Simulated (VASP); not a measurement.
Set up this calculation in VASP 6.6.1, as the native input.

```
Task                   : single point
Functional             : PBE
Dispersion             : D3(BJ)
Potentials or basis    : VASP PAW PBE potentials, release 64 (Si, Ru_pv)
Cutoff                 : 500 eV
k mesh                 : 14 × 14 × 14
Occupations            : gaussian, width 0.1 eV
Spin                   : no spin polarisation
Dipole correction      : no
Further INCAR settings : ALGO = Normal; EDIFF = 1e-06; NBANDS = 16
```

The structure of SiRu (d3) lies in POSCAR:

```
SiRu
1.0
    2.9069280880      0.0000000000      0.0000000000
    0.0000000000      2.9069280880      0.0000000000
    0.0000000000      0.0000000000      2.9069280880
Si Ru
1 1
Direct
    0.5000000000      0.5000000000      0.5000000000
    0.0000000000      0.0000000000      0.0000000000
```

These files were run (other wordings do the same):

INCAR

```
PREC = Accurate ; ENCUT = 500
EDIFF = 1E-6 ; ISMEAR = 0
SIGMA = 0.1 ; LREAL = False
LASPH = True ; NELM = 120
ALGO = Normal ; ISIF = 2
LWAVE = False ; LCHARG = True
GGA = PE ; IVDW = 12
LELF = True ; LVHAR = True
NBANDS = 16 ; GGA_COMPAT = False
```

KPOINTS

```
Automatic mesh
0
Gamma
  14 14 14
```

Potentials or basis: VASP PAW PBE potentials, release 64 (Si, Ru_pv).

Launch:

```bash
$ cat potpaw_PBE.64/Si/POTCAR potpaw_PBE.64/Ru_pv/POTCAR > POTCAR
$ mpirun -np 1 vasp_std > vasp.out
```

It gave:

```
Pressure                   : 0.0 GPa
Band gap on the k mesh     : zero (band 9 reaches 14.43 eV, above the bottom of band 10 at 13.46 eV)
Dispersion energy per atom : -0.593 eV
```

Caveat: pairwise dispersion overbinds metals, which lowers pressure and volume.

Wall time 19 s on 1 thread of Intel(R) Xeon(R) Platinum 8375C CPU @ 2.90GHz (Ice Lake) (shared host), peak memory 0.18 GiB.
